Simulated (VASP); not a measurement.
LaTe: electric field gradients with LDA

LaTe:

```
La Te
1.0
     0.00000    3.18945    3.18945
     3.18945    0.00000    3.18945
     3.18945    3.18945    0.00000
La Te
1 1
Cartesian
  0.0000 0.0000 0.0000
  3.1894 3.1894 3.1894
```

```yaml
Program: VASP 6.6.1
Task: electric field gradients
Functional: LDA
Potentials_or_basis: VASP PAW LDA potentials, release 64 (La, Te)
Cutoff: 520 eV
k_mesh: 10 × 10 × 10
Occupations: fermi-dirac, width 0.08 eV
Spin: no spin polarisation
Dipole_correction: no
Further_INCAR_settings: ALGO = Normal; EDIFF = 1e-08; NBANDS = 16
```

* Pressure: -0.9 GPa
* Band gap on the k mesh: zero (an odd number of electrons rules out a gap without spin polarisation)
* Largest electric field gradient by atom: under 0.05 V/Å² on every atom

Levels at points of the mesh, in eV from the Fermi level:
| k point | band 6 | band 7 | band 8 | band 9 | band 10 | band 11 | band 12 | band 13 |
| --- | --- | --- | --- | --- | --- | --- | --- | --- |
| (0.00, 0.00, 0.00) | -2.27 | -2.27 | -2.27 | -0.02 | -0.02 | -0.02 | 0.69 | 0.69 |
| (0.50, 0.00, 0.00) | -5.29 | -3.92 | -3.92 | 0.78 | 1.13 | 1.13 | 1.36 | 1.36 |
| (0.50, 0.50, 0.00) | -3.58 | -2.66 | -2.66 | -1.66 | 1.23 | 1.24 | 1.32 | 1.32 |

It took 38 s on 1 thread of Intel(R) Xeon(R) 6975P-C (Granite Rapids) (shared host), peak memory 0.21 GiB.

Caveat: spin-orbit coupling is left out, which moves the levels of the heavy elements; an odd number of electrons without spin polarisation forces a metal; a magnetic or distorted state may lie lower.
